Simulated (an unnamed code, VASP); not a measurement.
**InSb: VASP beside the unnamed code**

```
In Sb
1.0
     3.00828    0.00000    0.00000
     0.00000    3.00828    0.00000
     0.00000    0.00000    6.03251
In Sb
1 1
Direct
  0.00000 0.00000 0.00000
  0.00000 0.00000 0.50000
```

Alike in both runs: functional LDA; k mesh 14 × 14 × 8; occupations gaussian, width 0.1 eV; no spin polarisation.

The unnamed code relaxed the structure, and its values are those at the end. VASP's run is a single point on that final structure, the one shown.

```csv
,VASP,unnamed code
version,VASP 6.6.1,unnamed code
potentials or method,"VASP PAW LDA potentials, release 64 (In_d, Sb), cutoff 520 eV","scalar-relativistic, plane waves, PAW"
valence electrons in the cell,18,28
```

|  | VASP | unnamed code | unnamed code less VASP |
| --- | --- | --- | --- |
| gap on the k mesh at the Fermi level (eV) | none | none | - |
| pressure (GPa) | 0.1 | 0.0 | -0.08 |

LDA's correlation is that of Perdew and Zunger in VASP and of Perdew and Wang (1992) in the unnamed code. A gap of «none» marks a metal or a gap that the smearing closes. VASP's potentials hold 18 valence electrons a cell and the unnamed code's 28, so a difference there can come from the potentials and not from the codes.

Neither program's run includes spin-orbit coupling.

How long it took:

- unnamed code: 86 s of wall time on 1 thread of an Arm Neoverse V1, started by `dft run input.yaml --threads 1 --pin off --max-ram 2048MiB --backend cpu --events-out ev --progress --plain --runs-dir out`.

Each time is that of a single run on a host shared with other jobs, which can slow it. The unnamed code's time covers its whole relaxation, of 7 steps. The unnamed code was a development build.
